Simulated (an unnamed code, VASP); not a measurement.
V: VASP beside the unnamed code

```
V
1.0
     0.00000    2.15200    4.46391
     1.42059    0.00000    4.46391
     1.42059    2.15200    0.00000
V
2
Cartesian
  1.4206 2.1520 1.2060
  1.4206 2.1520 7.7218
```

Alike in both runs: functional r2SCAN; k mesh 8 × 8 × 8; occupations gaussian, width 0.1 eV; no spin polarisation.

The unnamed code relaxed the structure, and its values are those at the end. VASP's run is a single point on that final structure, the one shown.

```csv
,VASP,unnamed code
version,VASP 6.6.1,unnamed code
potentials or method,"VASP PAW PBE potentials, release 64 (V_sv)","scalar-relativistic, plane waves, PAW"
plane-wave cutoff (eV),550,500
valence electrons in the cell,26,26
```

```tsv
	VASP	unnamed code	unnamed code less VASP
gap on the k mesh at the Fermi level (eV)	none	none	-
pressure (GPa)	0.8	0.0	-0.81
rms of the force components (eV/Å)	0.017	0.004	-0.0133
```

VASP's potentials were made for PBE, not for r2SCAN. A gap of «none» marks a metal or a gap that the smearing closes.
